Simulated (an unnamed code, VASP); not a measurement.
## CsCl: VASP beside the unnamed code

The input INCAR:

```
SYSTEM = CsCl
PREC = Accurate
ENCUT = 400
EDIFF = 1E-8
ISMEAR = -1
SIGMA = 0.02
LREAL = .False.
LASPH = .True.
NELM = 120
ALGO = Normal
ISIF = 2
LWAVE = .False.
LCHARG = .False.
LEFG = .True.
NBANDS = 15
GGA_COMPAT = .False.
```

File KPOINTS:

```
regular mesh
0
Gamma
  6 6 6
  0 0 0
```

POSCAR

```
CsCl
1.0
    0.0000000000      3.4982607819      3.4982607819
    3.4982607819      0.0000000000      3.4982607819
    3.4982607819      3.4982607819      0.0000000000
Cs Cl
1 1
Direct
    0.0000000000      0.0000000000      0.0000000000
    0.5000000000      0.5000000000      0.5000000000
```

Input for the unnamed code:

```yaml
crystal:
  lattice:
    - [0.0, 3.4982607819, 3.4982607819]
    - [3.4982607819, 0.0, 3.4982607819]
    - [3.4982607819, 3.4982607819, 0.0]
  atoms:
    - { symbol: Cs, position: [0.0, 0.0, 0.0] }
    - { symbol: Cl, position: [0.5, 0.5, 0.5] }
kpoints:
  mp_grid: { grid: [6, 6, 6] }
scf:
  occupations: { method: fermi_dirac, width: 0.02 }
hamiltonian:
  xc: lda
  pseudopotentials: { kind: all_electron, datasets: crystal }
output:
  forces: true
  stress: true
  eigenvalues: true
  efg: { contact_densities: true }
```

Change from the starting cell: volume scaled by 0.99, crystal datasets.

Alike in both runs: task electric field gradients; functional LDA; k mesh 6 × 6 × 6; occupations fermi-dirac, width 0.02 eV; no spin polarisation.

```csv
,VASP,unnamed code
version,VASP 6.6.1,unnamed code
potentials or method,"VASP PAW LDA potentials, release 64 (Cs_sv, Cl), cutoff 400 eV","all-electron PAW with datasets made for the crystal, scalar-relativistic"
```

```csv
,VASP,unnamed code,unnamed code less VASP
gap on the k mesh at the Fermi level (eV),4.50,4.50,-0.001
pressure (GPa),-1.6,-1.6,-0.03
```

LDA's correlation is that of Perdew and Zunger in VASP and of Perdew and Wang (1992) in the unnamed code. The unnamed code ran all-electron here, and VASP with PAW potentials.

Spin-orbit coupling is off throughout.

Cost of the runs:

|  | VASP | unnamed code |
| --- | --- | --- |
| wall time | not given | 4.5 s |
| run on | 1 core | 1 thread |
| processor | Intel Xeon Platinum 8259CL (Skylake/Cascade Lake) | Arm Neoverse V1 |
| launch command | `mpirun -np 1 vasp_std > vasp.out` | `dft run input.yaml --threads 1 --pin off --max-ram 3072MiB --backend cpu --events-out ev --progress --plain --runs-dir out` |

Each time is that of a single run on a host shared with other jobs, which can slow it. A time includes anything else that the run computed. The unnamed code was a development build.
